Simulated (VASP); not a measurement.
# Sn2PbS3 (Cm) in VASP: single point with PBE

Aim: the single point of Sn2PbS3 with PBE.

All numbers are computed with VASP 6.6.1; they aren't measurements. Logs are shortened: lines on timing, memory, paths and dates and some standing lists are left out, and cuts for length are marked.

### Step 1. The cell of the first run

The structure is monoclinic, space group Cm (No. 8). The conventional cell has a = 7.285 Å, b = 12.619 Å, c = 4.208 Å, α = 90.00°, β = 125.25°, γ = 90.00°. Sn (site symmetry 1) has 6 S at 2.94 to 3.01 Å within 3.9 Å. Within 3.9 Å of Pb (site symmetry m) lie 6 S at 2.94 to 3.01 Å. S (site symmetry 1) has 2 Pb at 2.94 to 3.01 Å and 4 Sn at 2.94 to 3.01 Å within 3.9 Å. Within 3.9 Å of S (site symmetry m) lie 2 Pb at 2.94 to 3.01 Å and 4 Sn at 2.94 to 3.01 Å.

### Step 2. Single point, PBE

INCAR reads:

```
SYSTEM = Sn2PbS3
  PREC = Accurate
  ENCUT = 500
  EDIFF = 1E-6
  ISMEAR = 0
  SIGMA = 0.1
  LREAL = .FALSE.
  LASPH = .TRUE.
  NELM = 120
  ALGO = Normal
  ISIF = 2
  LWAVE = .FALSE.
  LCHARG = .FALSE.
  GGA = PE
  NBANDS = 39
  GGA_COMPAT = .FALSE.
```

KPOINTS reads:

```
regular mesh
0
G
  4 4 6
  0 0 0
```

POSCAR reads:

```
Sn2PbS3
1.0
    3.6427398900     -6.3094105700      0.0000000000
    3.6427398900      6.3094105700      0.0000000000
   -2.4284932600      0.0000000000      3.4363535500
Sn Pb S
2 1 3
Direct
    0.6861008800      0.0194342100      0.0583026400
    0.0194342100      0.6861008800      0.0583026400
    0.3527675500      0.3527675500      0.0583026400
    0.1916311200      0.5249644500      0.5748933600
    0.8582977900      0.8582977900      0.5748933600
    0.5249644500      0.1916311200      0.5748933600
```

Potentials or basis: VASP PAW PBE potentials, release 64 (Sn_d, Pb_d, S).

Started as:

```bash
cat potpaw_PBE.64/Sn_d/POTCAR potpaw_PBE.64/Pb_d/POTCAR potpaw_PBE.64/S/POTCAR > POTCAR
mpirun -np 1 vasp_std > vasp.out
```

OUTCAR:

```text
SYSTEM = Sn2PbS3
   PREC = Accurate
   ENCUT = 500
   EDIFF = 1E-6
   ISMEAR = 0
   LREAL = .FALSE.
   LASPH = .TRUE.
   NELM = 120
   ISIF = 2
   GGA = PE

 ion  position               nearest neighbor table
   1  0.686  0.019  0.058-   4 2.94   5 2.94   6 2.94   5 3.01   4 3.01   6 3.01
   2  0.019  0.686  0.058-   6 2.94   5 2.94   4 2.94   5 3.01   6 3.01   4 3.01
   3  0.353  0.353  0.058-   4 2.94   6 2.94   5 2.94   5 3.01   6 3.01   4 3.01
   4  0.192  0.525  0.575-   3 2.94   1 2.94   2 2.94   1 3.01   3 3.01   2 3.01
   5  0.858  0.858  0.575-   3 2.94   2 2.94   1 2.94   1 3.01   2 3.01   3 3.01
   6  0.525  0.192  0.575-   3 2.94   2 2.94   1 2.94   2 3.01   3 3.01   1 3.01

  LATTYP: Found a base centered monoclinic cell.
 ALAT       =     7.2854797800
 B/A-ratio  =     1.7320508081
 C/A-ratio  =     0.5775683193
 COS(beta)  =    -0.5771323014

  Lattice vectors:

 A1 = (   3.6427398900,  -6.3094105700,   0.0000000000)
 A2 = (   3.6427398900,   6.3094105700,   0.0000000000)
 A3 = (  -2.4284932600,   0.0000000000,   3.4363535500)

Analysis of symmetry for initial positions (statically):
=====================================================================
 Subroutine PRICEL returns:
 Original cell was already a primitive cell.

 Routine SETGRP: Setting up the symmetry group for a
 base centered monoclinic supercell.

 Subroutine GETGRP returns: Found  2 space group operations
 (whereof  2 operations were pure point group operations)
 out of a pool of  4 trial point group operations.

The static configuration has the point symmetry C_1h.

Analysis of symmetry for dynamics (positions and initial velocities):
=====================================================================
 Subroutine PRICEL returns:
 Original cell was already a primitive cell.

 Routine SETGRP: Setting up the symmetry group for a
 base centered monoclinic supercell.

 Subroutine GETGRP returns: Found  2 space group operations
 (whereof  2 operations were pure point group operations)
 out of a pool of  4 trial point group operations.

The dynamic configuration has the point symmetry C_1h.

 Subroutine INISYM returns: Found  2 space group operations
 (whereof  2 operations are pure point group operations),
 and found     1 'primitive' translations

----------------------------------------------------------------------------------------

                                     Primitive cell

  volume of cell :     157.9591

  direct lattice vectors                    reciprocal lattice vectors
     3.642739890 -6.309410570  0.000000000     0.137259320 -0.079246705  0.097002048
     3.642739890  6.309410570  0.000000000     0.137259320  0.079246705  0.097002048
    -2.428493260  0.000000000  3.436353550     0.000000000  0.000000000  0.291006145

  length of vectors
     7.285479782  7.285479782  4.207862312     0.185821308  0.185821308  0.291006145

  position of ions in fractional coordinates (direct lattice)
     0.686100880  0.019434210  0.058302640
     0.019434210  0.686100880  0.058302640
     0.352767550  0.352767550  0.058302640
     0.191631120  0.524964450  0.574893360
     0.858297790  0.858297790  0.574893360
     0.524964450  0.191631120  0.574893360

  ion indices of the primitive-cell ions
   primitive index   ion index
                 1           1
                 2           2
                 3           3
                 4           4
                 5           5
                 6           6

----------------------------------------------------------------------------------------

 KPOINTS: regular mesh

Automatic generation of k-mesh.
 Grid dimensions read from file:
 generate k-points for:    4    4    6

 Generating k-lattice:

  Cartesian coordinates                     Fractional coordinates (reciprocal lattice)
     0.034314830 -0.019811676  0.024250512     0.250000000  0.000000000  0.000000000
     0.034314830  0.019811676  0.024250512     0.000000000  0.250000000  0.000000000
     0.000000000  0.000000000  0.048501024     0.000000000  0.000000000  0.166666667

  Length of vectors
     0.046455327  0.046455327  0.048501024

  Shift w.r.t. Gamma in fractional coordinates (k-lattice)
     0.000000000  0.000000000  0.000000000

 -----------------------------------------------------------------------------
|                                                                             |
|           W    W    AA    RRRRR   N    N  II  N    N   GGGG   !!!           |
|           W    W   A  A   R    R  NN   N  II  NN   N  G    G  !!!           |
|           W    W  A    A  R    R  N N  N  II  N N  N  G       !!!           |
|           W WW W  AAAAAA  RRRRR   N  N N  II  N  N N  G  GGG   !            |
|           WW  WW  A    A  R   R   N   NN  II  N   NN  G    G                |
|           W    W  A    A  R    R  N    N  II  N    N   GGGG   !!!           |
|                                                                             |
|     Your reciprocal lattice and k-lattice belong to different lattice       |
|     classes:                                                                |
|                                                                             |
|        The reciprocal lattice is base-centered monoclinic,                  |
|        whereas your k-lattice is body-centered orthorhombic.                |
|                                                                             |
|     Results are often still useful ...                                      |
|                                                                             |
 -----------------------------------------------------------------------------

 Subroutine IBZKPT returns following result:
 ===========================================

 Found     34 irreducible k-points:

 Following reciprocal coordinates:
            Coordinates               Weight
  0.000000  0.000000  0.000000      1.000000
  0.250000  0.000000  0.000000      4.000000
  0.500000  0.000000  0.000000      2.000000
  0.250000  0.250000  0.000000      2.000000
  0.500000  0.250000  0.000000      4.000000
 -0.250000  0.250000  0.000000      2.000000
[... 16 lines left out ...]
  0.500000  0.250000  0.333333      4.000000
 -0.250000  0.250000  0.333333      4.000000
 [... further k-points ...]
   k-points           NKPTS =     34   k-points in BZ     NKDIM =     34   number of bands    NBANDS=     39
   number of dos      NEDOS =    301   number of ions     NIONS =      6
   total plane-waves  NPLWV =  93312
   dimension x,y,z NGX =    54 NGY =   54 NGZ =   32
   dimension x,y,z NGXF=   108 NGYF=  108 NGZF=   64
   ions per type =               2   1   3
   NGX,Y,Z   is equivalent  to a cutoff of  12.32, 12.32, 12.64 a.u.
   NGXF,Y,Z  is equivalent  to a cutoff of  24.64, 24.64, 25.29 a.u.
 SYSTEM =  Sn2PbS3
   PREC   = accura    normal or accurate (medium, high low for compatibility)
   ISTART =      0    job   : 0-new  1-cont  2-samecut
   ICHARG =      2    charge: 1-file 2-atom 10-const
   ISPIN  =      1    spin polarized calculation?
   LNONCOLLINEAR =      F non collinear calculations
   LSORBIT =      F    spin-orbit coupling
   LASPH  =      T    aspherical Exc in radial PAW
   ENCUT  =  500.0 eV  36.75 Ry    6.06 a.u.  13.28 13.28  7.67*2*pi/ulx,y,z
   NELM   =    120;   NELMIN=  2; NELMDL= -5     # of ELM steps
   EDIFF  = 0.1E-05   stopping-criterion for ELM
   LREAL  =      F    real-space projection
   EDIFFG = 0.1E-04   stopping-criterion for IOM
   NSW    =      0    number of steps for IOM
   IBRION =     -1    ionic relax: 0-MD 1-quasi-New 2-CG
   NFREE  =      0    steps in history (QN), initial steepest desc. (CG)
   ISIF   =      2    stress and relaxation
   ISYM   =      2    0-nonsym 1-usesym 2-fastsym
   POTIM  = 0.5000    time-step for ionic-motion
   TEBEG  =    0.0;   TEEND  =   0.0 temperature during run
   PSTRESS=    0.0 pullay stress
   NELECT =      60.0000    total number of electrons
   NUPDOWN=      -1.0000    fix difference up-down
   EMIN   =  10.00;   EMAX   =-10.00  energy-range for DOS
   EFERMI =   0.00;   METHOD = LEGACY
   ISMEAR =     0;   SIGMA  =   0.10  broadening in eV -4-tet -1-fermi 0-gaus
   EFERMI_NEDOS =   21; number of points for ismear=-14 and -15
   IALGO  =     38    algorithm
   IMIX   =      4    mixing-type and parameters
     AMIX     =   0.40;   BMIX     =  1.00
     AMIX_MAG =   1.60;   BMIX_MAG =  1.00
  volume/ion in A,a.u.               =      26.33       177.66
  Fermi-wavevector in a.u.,A,eV,Ry     =   1.185615  2.240487 19.125474  1.405683
  Thomas-Fermi vector in A             =   2.321805
   LORBIT       =      0    0 simple, 1 ext, 2 COOP (PROOUT), +10 PAW based schemes
   GGA     = PE    functional components
   LHFCALC =     F    Hartree Fock is set to
   AEXX    =    0.0000 exact exchange contribution
   IVDW    =     0    specifies the selected vdW correction
   LEPSILON=     F    determine dielectric tensor
   LRPA    =     F    only Hartree local field effects (RPA)
 non-spin polarized calculation
 Gauss-broadening in eV      SIGMA  =   0.10
  energy-cutoff  :      500.00
  volume of cell :      157.96
 maximum number of plane-waves:      4038
 NGX is ok and might be reduce to    54

 number of electron      59.9999998 magnetization

 Free energy of the ion-electron system (eV)
  ---------------------------------------------------
  ext. energy  EPLUGINS =         0.00000000
  ---------------------------------------------------
  free energy    TOTEN  =       -26.26875093 eV

  energy without entropy =      -26.26598259  energy(sigma->0) =      -26.26736676

 E-fermi :   5.9308     XC(G=0):  -9.5264

 val. band max:        5.8739586641   @ k =   0.5000   0.0000   0.0000
 cond. band min:       5.9855504617   @ k =   0.5000   0.0000   0.0000
 fundamental gap:      0.1115917976
 Fermi energy:         5.9307944877

 k-point     1 :       0.0000    0.0000    0.0000
  band No.  band energies     occupation
      1     -15.9020      2.00000
      2     -15.8959      2.00000
      3     -15.8919      2.00000
      4     -15.8912      2.00000
      5     -15.8898      2.00000
      6     -15.8888      2.00000
[... 31 lines left out ...]
     38      10.4249      0.00000
     39      10.4889      0.00000
[... 964 lines left out ...]
     38       9.6551      0.00000
     39      10.0882      0.00000

 [... further k-points ...]

------------------------ aborting loop because EDIFF is reached ----------------------------------------

  FORCE on cell =-STRESS in cart. coord.  units (eV):
  Direction    XX          YY          ZZ          XY          YZ          ZX
  --------------------------------------------------------------------------------------
  -------------------------------------------------------------------------------------
  Total       -1.1736006     -1.2032437     -1.1716120      0.0000000      0.0000000      0.0029407
  in kB      -11.9038137    -12.2044830    -11.8836429      0.0000000      0.0000000      0.0298270
  external PRESSURE =     -11.9973132 kB  Pullay stress =       0.0000000 kB

 VOLUME and BASIS-vectors are now :
 -----------------------------------------------------------------------------
  energy-cutoff  :      500.00
  volume of cell :      157.96
      direct lattice vectors                 reciprocal lattice vectors
     3.642739890 -6.309410570  0.000000000     0.137259320 -0.079246705  0.097002048
     3.642739890  6.309410570  0.000000000     0.137259320  0.079246705  0.097002048
    -2.428493260  0.000000000  3.436353550     0.000000000  0.000000000  0.291006145

 POSITION                                       TOTAL-FORCE (eV/Angst)
 -----------------------------------------------------------------------------------
      2.42849     -4.20627      0.20035         0.000513     -0.001879     -0.046773
      2.42849      4.20627      0.20035         0.000513      0.001879     -0.046773
      2.42849      0.00000      0.20035        -0.002841      0.000000      0.016910
      1.21425      2.10314      1.97554         0.024105      0.277239      0.027145
      4.85699      0.00000      1.97554        -0.046394      0.000000      0.022344
      1.21425     -2.10314      1.97554         0.024105     -0.277239      0.027145
 -----------------------------------------------------------------------------------
    total drift:                                0.000543     -0.000000      0.001157

  FREE ENERGIE OF THE ION-ELECTRON SYSTEM (eV)
  ---------------------------------------------------
  free  energy   TOTEN  =       -26.2687509330 eV

  energy  without entropy=      -26.2659825873  energy(sigma->0) =      -26.26736676
```

Wall time 3.6 min (1 thread of Intel Xeon 8481C, shared host); peak memory 0.41 GiB.

Results:

```
Free energy            : -26.2688 eV
Pressure               : -1.2 GPa
Largest force          : 0.280 eV/Å
Band gap on the k mesh : 0.11 eV
```

Forces on the atoms (eV/Å):
```
Sn   0.001 -0.002 -0.047
Sn   0.001  0.002 -0.047
Pb  -0.003  0.000  0.017
S    0.024  0.277  0.027
S   -0.046  0.000  0.022
S    0.024 -0.277  0.027
```

Caveat: spin-orbit coupling is left out, which moves the levels of the heavy elements.
